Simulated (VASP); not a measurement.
Set up this calculation in VASP 6.6.1, as the native input.

- Task: single point
- Functional: PBEsol
- Potentials or basis: VASP PAW PBE potentials, release 64 (Si, Ge_d, O)
- Cutoff: 600 eV
- k mesh: 3 × 3 × 3
- Occupations: fermi-dirac, width 0.05 eV
- Spin: no spin polarisation
- Dipole correction: no
- Further INCAR settings: ALGO = Normal; EDIFF = 1e-06; NBANDS = 54

The structure of SiGeO4 lies in POSCAR:

```
SiGeO4
1.0
    4.2831100000      0.0000000000      0.0000000000
    0.0000000000      4.2831100000      0.0000000000
    0.0000000000      0.0000000000      5.5134300000
Si Ge O
2 2 8
Direct
    0.9868150000      0.9760400000      0.9629010000
    0.4569550000      0.4619010000      0.7298240000
    0.0220550000      0.0191740000      0.4675240000
    0.5129400000      0.5064230000      0.2611660000
    0.3208820000      0.3329110000      0.9876190000
    0.3031180000      0.3341950000      0.4880880000
    0.6910400000      0.6361620000      0.0112730000
    0.7140180000      0.7165970000      0.4973380000
    0.1493130000      0.8243470000      0.2561170000
    0.1561730000      0.8145250000      0.7686880000
    0.8122120000      0.1891120000      0.2412860000
    0.8184000000      0.2268880000      0.7316880000
```

These files were run (other wordings do the same):

INCAR

```
PREC = Accurate ; ENCUT = 600
EDIFF = 1E-6 ; ISMEAR = -1
SIGMA = 0.05 ; LREAL = False
LASPH = True ; NELM = 120
ALGO = Normal ; ISIF = 2
LWAVE = False ; LCHARG = False
GGA = PS ; NBANDS = 54
GGA_COMPAT = False
```

KPOINTS

```
regular mesh
0
Gamma
  3 3 3
```

Potentials or basis: VASP PAW PBE potentials, release 64 (Si, Ge_d, O).

Launch:

```bash
$ cat potpaw_PBE.64/Si/POTCAR potpaw_PBE.64/Ge_d/POTCAR potpaw_PBE.64/O/POTCAR > POTCAR
$ mpirun -np 1 vasp_std > vasp.out
```

It gave:

| Property | Result |
| --- | --- |
| Pressure | 36.8 GPa |
| Largest force | 13.771 eV/Å |
| Band gap on the k mesh | 3.26 eV |

Caveat: the k points lie up to 0.49 Å⁻¹ apart; the PAW data sets were made with another functional, which shifts forces and pressure a little.

It took 84 s on 1 thread of Intel Xeon 8481C (shared host), peak memory 0.27 GiB.
